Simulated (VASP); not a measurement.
# Nd3Si2I (P-3m1) in VASP: single point with PBE

Aim: the single point of Nd3Si2I with PBE.

All numbers are computed with VASP 6.6.1; they aren't measurements. Logs are shortened: lines on timing, memory, paths and dates and some standing lists are left out, and cuts for length are marked.

## (1) The cell of the first run

The structure is trigonal, space group P-3m1 (No. 164). The conventional cell has a = 4.312 Å, b = 4.312 Å, c = 11.233 Å, α = 90.00°, β = 90.00°, γ = 120.00°. Nd (site symmetry 3m) has 3 Si at 2.90 Å and 3 I at 3.42 Å within 3.8 Å. Within 4.4 Å of Nd (site symmetry -3m) lie 6 Si at 3.06 Å and 12 Nd at 4.11 to 4.31 Å. Within 3.8 Å of Si (site symmetry 3m) lie 6 Nd at 2.90 to 3.06 Å. Within 4.6 Å of I (site symmetry -3m) lie 6 Nd at 3.42 Å and 6 I at 4.31 Å and 6 Si at 4.58 Å.

## (2) Single point, PBE

POSCAR reads:

```
Nd3Si2I
1.0
    4.3120375403      0.0000000000      0.0000000000
   -2.1560187702      3.7343340520      0.0000000000
    0.0000000000      0.0000000000     11.2325278755
Nd Si I
3 2 1
Direct
    0.3333333333      0.6666666667      0.2089216187
    0.0000000000      0.0000000000      0.5000000000
    0.6666666667      0.3333333333      0.7910783813
    0.3333333333      0.6666666667      0.6579451084
    0.6666666667      0.3333333333      0.3420548916
    0.0000000000      0.0000000000      0.0000000000
```

INCAR.step1 reads:

```
  ALGO = Normal
  EDIFF = 1E-6
  ENCUT = 400
  GGA = PE
  GGA_COMPAT = F
  ISIF = 2
  ISMEAR = 0
  LASPH = T
  LCHARG = T
  LMAXMIX = 6
  LORBIT = 11
  LREAL = F
  LWAVE = F
  NBANDS = 33
  NEDOS = 2001
  NELM = 200
  PREC = Accurate
  SIGMA = 0.1
```

KPOINTS.step1 reads:

```
k-points
0
Gamma
  12 12 4
```

INCAR.step2 reads:

```
  ALGO = Normal
  EDIFF = 1E-6
  ENCUT = 400
  GGA = PE
  GGA_COMPAT = F
  ICHARG = 11
  ISIF = 2
  ISMEAR = -5
  LASPH = T
  LCHARG = F
  LMAXMIX = 6
  LORBIT = 10
  LREAL = F
  LWAVE = F
  NEDOS = 2001
  NELM = 200
  PREC = Accurate
  SIGMA = 0.1
```

KPOINTS.step2 reads:

```
k-points
0
Gamma
  18 18 6
```

Potentials or basis: VASP PAW PBE potentials, release 64 (Nd_3, Si, I), 4f in core.

Launch:

```console
$ cat potpaw_PBE.64/Nd_3/POTCAR potpaw_PBE.64/Si/POTCAR potpaw_PBE.64/I/POTCAR > POTCAR
$ cp INCAR.step1 INCAR
$ cp KPOINTS.step1 KPOINTS
$ mpirun -np 1 vasp_std > vasp.out
$ cp INCAR.step2 INCAR
$ cp KPOINTS.step2 KPOINTS
$ mpirun -np 1 vasp_std > vasp.out
```

OUTCAR:

```text
EDIFF = 1E-6
   ENCUT = 400
   GGA = PE
   ICHARG = 11
   ISIF = 2
   ISMEAR = -5
   LASPH = T
   LORBIT = 10
   LREAL = F
   NELM = 200
   PREC = Accurate

 ion  position               nearest neighbor table
   1  0.333  0.667  0.209-   5 2.90   5 2.90   5 2.90   6 3.42   6 3.42   6 3.42
   2  0.000  0.000  0.500-   4 3.06   5 3.06   5 3.06   4 3.06   5 3.06   4 3.06
   3  0.667  0.333  0.791-   4 2.90   4 2.90   4 2.90   6 3.42   6 3.42   6 3.42
   4  0.333  0.667  0.658-   3 2.90   3 2.90   3 2.90   2 3.06   2 3.06   2 3.06
   5  0.667  0.333  0.342-   1 2.90   1 2.90   1 2.90   2 3.06   2 3.06   2 3.06
   6  0.000  0.000  0.000-   1 3.42   3 3.42   3 3.42   1 3.42   3 3.42   1 3.42

  LATTYP: Found a hexagonal cell.
 ALAT       =     4.3120375403
 C/A-ratio  =     2.6049234893

  Lattice vectors:

 A1 = (   4.3120375403,   0.0000000000,   0.0000000000)
 A2 = (  -2.1560187702,   3.7343340520,   0.0000000000)
 A3 = (   0.0000000000,   0.0000000000,  11.2325278755)

Analysis of symmetry for initial positions (statically):
=====================================================================
 Subroutine PRICEL returns:
 Original cell was already a primitive cell.

 Routine SETGRP: Setting up the symmetry group for a
 hexagonal supercell.

 Subroutine GETGRP returns: Found 12 space group operations
 (whereof 12 operations were pure point group operations)
 out of a pool of 24 trial point group operations.

The static configuration has the point symmetry D_3d.

Analysis of symmetry for dynamics (positions and initial velocities):
=====================================================================
 Subroutine PRICEL returns:
 Original cell was already a primitive cell.

 Routine SETGRP: Setting up the symmetry group for a
 hexagonal supercell.

 Subroutine GETGRP returns: Found 12 space group operations
 (whereof 12 operations were pure point group operations)
 out of a pool of 24 trial point group operations.

The dynamic configuration has the point symmetry D_3d.

 Subroutine INISYM returns: Found 12 space group operations
 (whereof 12 operations are pure point group operations),
 and found     1 'primitive' translations

----------------------------------------------------------------------------------------

                                     Primitive cell

  volume of cell :     180.8728

  direct lattice vectors                    reciprocal lattice vectors
     4.312037540  0.000000000  0.000000000     0.231908927  0.133892682  0.000000000
    -2.156018770  3.734334052  0.000000000     0.000000000  0.267785363  0.000000000
     0.000000000  0.000000000 11.232527876     0.000000000  0.000000000  0.089027155

  length of vectors
     4.312037540  4.312037540 11.232527876     0.267785363  0.267785363  0.089027155

  position of ions in fractional coordinates (direct lattice)
     0.333333333  0.666666667  0.208921619
     0.000000000  0.000000000  0.500000000
     0.666666667  0.333333333  0.791078381
     0.333333333  0.666666667  0.657945108
     0.666666667  0.333333333  0.342054892
     0.000000000  0.000000000  0.000000000

  ion indices of the primitive-cell ions
   primitive index   ion index
                 1           1
                 2           2
                 3           3
                 4           4
                 5           5
                 6           6

----------------------------------------------------------------------------------------

 KPOINTS: k-points

Automatic generation of k-mesh.
 Grid dimensions read from file:
 generate k-points for:   18   18    6

 Generating k-lattice:

  Cartesian coordinates                     Fractional coordinates (reciprocal lattice)
     0.012883829  0.007438482  0.000000000     0.055555556  0.000000000  0.000000000
     0.000000000  0.014876965  0.000000000     0.000000000  0.055555556  0.000000000
     0.000000000  0.000000000  0.014837859     0.000000000  0.000000000  0.166666667

  Length of vectors
     0.014876965  0.014876965  0.014837859

  Shift w.r.t. Gamma in fractional coordinates (k-lattice)
     0.000000000  0.000000000  0.000000000

 TETIRR: Found   2825 inequivalent tetrahedra from    11664

 Subroutine IBZKPT returns following result:
 ===========================================

 Found    202 irreducible k-points:

 Following reciprocal coordinates:
            Coordinates               Weight
  0.000000  0.000000  0.000000      1.000000
  0.055556  0.000000  0.000000      6.000000
  0.111111  0.000000  0.000000      6.000000
  0.166667  0.000000  0.000000      6.000000
  0.222222  0.000000  0.000000      6.000000
  0.277778  0.000000  0.000000      6.000000
[... 16 lines left out ...]
  0.333333  0.111111  0.000000     12.000000
  0.388889  0.111111  0.000000     12.000000
 [... further k-points ...]
   k-points           NKPTS =    202   k-points in BZ     NKDIM =    202   number of bands    NBANDS=     28
   number of dos      NEDOS =   2001   number of ions     NIONS =      6
   total plane-waves  NPLWV =  62720
   dimension x,y,z NGX =    28 NGY =   28 NGZ =   80
   dimension x,y,z NGXF=    56 NGYF=   56 NGZF=  160
   ions per type =               3   2   1
   NGX,Y,Z   is equivalent  to a cutoff of  10.80, 10.80, 11.84 a.u.
   NGXF,Y,Z  is equivalent  to a cutoff of  21.59, 21.59, 23.68 a.u.
 SYSTEM =  unknown system
   PREC   = accura    normal or accurate (medium, high low for compatibility)
   ISTART =      0    job   : 0-new  1-cont  2-samecut
   ICHARG =     11    charge: 1-file 2-atom 10-const
   ISPIN  =      1    spin polarized calculation?
   LNONCOLLINEAR =      F non collinear calculations
   LSORBIT =      F    spin-orbit coupling
   LASPH  =      T    aspherical Exc in radial PAW
   ENCUT  =  400.0 eV  29.40 Ry    5.42 a.u.   7.03  7.03 18.32*2*pi/ulx,y,z
   NELM   =    200;   NELMIN=  2; NELMDL=  0     # of ELM steps
   EDIFF  = 0.1E-05   stopping-criterion for ELM
   LREAL  =      F    real-space projection
   EDIFFG = 0.1E-04   stopping-criterion for IOM
   NSW    =      0    number of steps for IOM
   IBRION =     -1    ionic relax: 0-MD 1-quasi-New 2-CG
   NFREE  =      0    steps in history (QN), initial steepest desc. (CG)
   ISIF   =      2    stress and relaxation
   ISYM   =      2    0-nonsym 1-usesym 2-fastsym
   POTIM  = 0.5000    time-step for ionic-motion
   TEBEG  =    0.0;   TEEND  =   0.0 temperature during run
   PSTRESS=    0.0 pullay stress
   NELECT =      48.0000    total number of electrons
   NUPDOWN=      -1.0000    fix difference up-down
   EMIN   =  10.00;   EMAX   =-10.00  energy-range for DOS
   EFERMI =   0.00;   METHOD = LEGACY
   ISMEAR =    -5;   SIGMA  =   0.10  broadening in eV -4-tet -1-fermi 0-gaus
   EFERMI_NEDOS =   21; number of points for ismear=-14 and -15
   IALGO  =     38    algorithm
   IMIX   =      4    mixing-type and parameters
     AMIX     =   0.40;   BMIX     =  1.00
     AMIX_MAG =   1.60;   BMIX_MAG =  1.00
  volume/ion in A,a.u.               =      30.15       203.43
  Fermi-wavevector in a.u.,A,eV,Ry     =   1.052037  1.988061 15.058669  1.106781
  Thomas-Fermi vector in A             =   2.187103
   LORBIT       =     10    0 simple, 1 ext, 2 COOP (PROOUT), +10 PAW based schemes
   GGA     = PE    functional components
   LHFCALC =     F    Hartree Fock is set to
   AEXX    =    0.0000 exact exchange contribution
   IVDW    =     0    specifies the selected vdW correction
   LEPSILON=     F    determine dielectric tensor
   LRPA    =     F    only Hartree local field effects (RPA)
 non-spin polarized calculation
 Fermi weights with tetrahedron method with Bloechl corrections
  energy-cutoff  :      400.00
  volume of cell :      180.87
 maximum number of plane-waves:      3318

 number of electron      48.0000003 magnetization

 Free energy of the ion-electron system (eV)
  ---------------------------------------------------
  ext. energy  EPLUGINS =         0.00000000
  ---------------------------------------------------
  free energy    TOTEN  =       -31.39284921 eV

  energy without entropy =      -31.39284921  energy(sigma->0) =      -31.39284921

 E-fermi :   4.2309     XC(G=0):  -9.4465

 val. band max:        4.2608825637   @ k =   0.0000   0.0000   0.1667
 cond. band min:       4.1821712203   @ k =   0.0000   0.3889   0.1667
 fundamental gap:     -0.0787113434
 Fermi energy:         4.2308677123

 k-point     1 :       0.0000    0.0000    0.0000
  band No.  band energies     occupation
      1     -33.6673      2.00000
      2     -33.6667      2.00000
      3     -32.8282      2.00000
      4     -14.9760      2.00000
      5     -14.9346      2.00000
      6     -14.7097      2.00000
[... 20 lines left out ...]
     27       5.4191      0.00000
     28       6.0781      0.00000

 k-point     2 :       0.0556    0.0000    0.0000
  band No.  band energies     occupation
      1     -33.6670      2.00000
      2     -33.6663      2.00000
      3     -32.8279      2.00000
      4     -14.9738      2.00000
      5     -14.9329      2.00000
      6     -14.7172      2.00000
[... 20 lines left out ...]
     27       5.4899      0.00000
     28       5.8676      0.00000

 k-point     3 :       0.1111    0.0000    0.0000
  band No.  band energies     occupation
      1     -33.6660      2.00000
      2     -33.6654      2.00000
      3     -32.8269      2.00000
      4     -14.9676      2.00000
      5     -14.9283      2.00000
      6     -14.7383      2.00000
[... 616 lines left out ...]
      3     -32.8181      2.00000
      4     -14.9226      2.00000
      5     -14.9041      2.00000
      6     -14.9007      2.00000
[... 20 lines left out ...]
     27       6.0728      0.00000
     28       6.3727      0.00000

 k-point    24 :       0.3889    0.1111    0.0000
  band No.  band energies     occupation
      1     -33.6560      2.00000
      2     -33.6558      2.00000
      3     -32.8172      2.00000
      4     -14.9348      2.00000
      5     -14.9185      2.00000
      6     -14.8971      2.00000
[... 20 lines left out ...]
     27       6.0696      0.00000
     28       6.6232      0.00000

 [... further k-points ...]

------------------------ aborting loop because EDIFF is reached ----------------------------------------

  FORCE on cell =-STRESS in cart. coord.  units (eV):
  Direction    XX          YY          ZZ          XY          YZ          ZX
  --------------------------------------------------------------------------------------
  -------------------------------------------------------------------------------------
  Total        0.1879359      0.1879359      0.1880972     -0.0000000      0.0000000     -0.0000000
  in kB        1.6647426      1.6647426      1.6661716     -0.0000000      0.0000000     -0.0000000
  external PRESSURE =       1.6652189 kB  Pullay stress =       0.0000000 kB

 VOLUME and BASIS-vectors are now :
 -----------------------------------------------------------------------------
  energy-cutoff  :      400.00
  volume of cell :      180.87
      direct lattice vectors                 reciprocal lattice vectors
     4.312037540  0.000000000  0.000000000     0.231908927  0.133892682  0.000000000
    -2.156018770  3.734334052  0.000000000     0.000000000  0.267785363  0.000000000
     0.000000000  0.000000000 11.232527876     0.000000000  0.000000000  0.089027155

 POSITION                                       TOTAL-FORCE (eV/Angst)
 -----------------------------------------------------------------------------------
     -0.00000      2.48956      2.34672         0.000000     -0.000000      0.009241
      0.00000      0.00000      5.61626        -0.000000      0.000000      0.000000
      2.15602      1.24478      8.88581        -0.000000      0.000000     -0.009241
     -0.00000      2.48956      7.39039         0.000000      0.000000      0.023152
      2.15602      1.24478      3.84214        -0.000000     -0.000000     -0.023152
      0.00000      0.00000      0.00000        -0.000000      0.000000      0.000000
 -----------------------------------------------------------------------------------
    total drift:                                0.000000     -0.000000     -0.000000

  FREE ENERGIE OF THE ION-ELECTRON SYSTEM (eV)
  ---------------------------------------------------
  free  energy   TOTEN  =       -31.3928492092 eV

  energy  without entropy=      -31.3928492092  energy(sigma->0) =      -31.39284921

 total charge

# of ion       s       p       d       tot
------------------------------------------
    1        2.096   5.820   0.906   8.822
    2        2.086   5.846   0.849   8.781
    3        2.096   5.820   0.906   8.822
    4        0.800   0.906   0.000   1.706
    5        0.800   0.906   0.000   1.706
    6        1.499   2.815   0.022   4.336
--------------------------------------------------
tot          9.376  22.112   2.684  34.172
```

Wall time 10 min (1 thread of Intel Xeon Platinum 8259CL at 2.50GHz (Skylake/Cascade Lake), shared host); peak memory 0.71 GiB.

Results:

```
Valence electrons inside the program's atomic spheres : Nd 8.82, 8.78 (each value once); Si 1.71; I 4.34
```

Levels at points of the mesh, in eV from the Fermi level:
```csv
k point,band 22,band 23,band 24,band 25,band 26,band 27
"(0.00, 0.00, 0.00)",-0.42,0.12,0.12,1.09,1.19,1.19
"(0.50, 0.00, 0.00)",-0.77,-0.65,-0.39,0.12,1.75,2.10
"(0.00, 0.00, 0.50)",-0.69,-0.27,-0.27,1.29,1.38,1.38
"(0.50, 0.00, 0.50)",-0.76,-0.65,-0.15,-0.09,1.30,1.83
```

Caveat: spin-orbit coupling is left out, which moves the levels of the heavy elements; the 4f electrons are frozen in the core, so they carry no moment and show no levels; the run has no spin polarisation. Spin polarisation is off, so any magnetic state and its effect on volume and gap are missing.
